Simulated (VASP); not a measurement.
Input of a VASP 6.6.1 run:

INCAR

```
PREC = Accurate ; ENCUT = 520
EDIFF = 1E-6 ; ISMEAR = -1
SIGMA = 0.03 ; LREAL = False
LASPH = True ; NELM = 60
ALGO = Normal ; ISIF = 2
LWAVE = False ; LCHARG = False
GGA = PS ; NBANDS = 46
```

Contents of KPOINTS:

```
Automatic mesh
0
Gamma
  6 4 4
```

File POSCAR:

```
LaTlO2
1.0
    3.8135428412      0.0000000000      0.0000000000
    0.0000000000      4.1667672681      0.0000000000
    0.0000000000      0.0000000000     10.5974653425
Tl O La
2 4 2
Direct
    0.0000000000      0.0000000000      0.8910559064
    0.5000000000      0.5000000000      0.1089440936
    0.0000000000      0.5000000000      0.7655082662
    0.5000000000      0.0000000000      0.2344917338
    0.0000000000      0.5000000000      0.4710201319
    0.5000000000      0.0000000000      0.5289798681
    0.0000000000      0.0000000000      0.3811354312
    0.5000000000      0.5000000000      0.6188645688
```

Potentials or basis: VASP PAW PBE potentials, release 64 (Tl_d, O, La).

Launch:

```bash
$ cat potpaw_PBE.64/Tl_d/POTCAR potpaw_PBE.64/O/POTCAR potpaw_PBE.64/La/POTCAR > POTCAR
$ mpirun -np 1 vasp_std > vasp.out
```

Question: Predict the pressure.

Answer: -0.1 GPa.

Question: What does it give for the largest force?

Answer: 0.015 eV/Å.

Forces on the atoms (eV/Å):
```
Tl   0.000  0.000  0.015
Tl   0.000  0.000 -0.015
O    0.000  0.000 -0.015
O    0.000  0.000  0.015
O    0.000  0.000 -0.004
O    0.000  0.000  0.004
La   0.000  0.000  0.007
La   0.000  0.000 -0.007
```

Caveat: the PAW data sets were made with another functional, which shifts forces and pressure a little.

Timing: the PBEsol single point behind this (8 atoms in its input) took 6.6 min on one MPI rank of Intel Xeon Platinum 8559C (Emerald Rapids). The host was shared, so the time is rough.
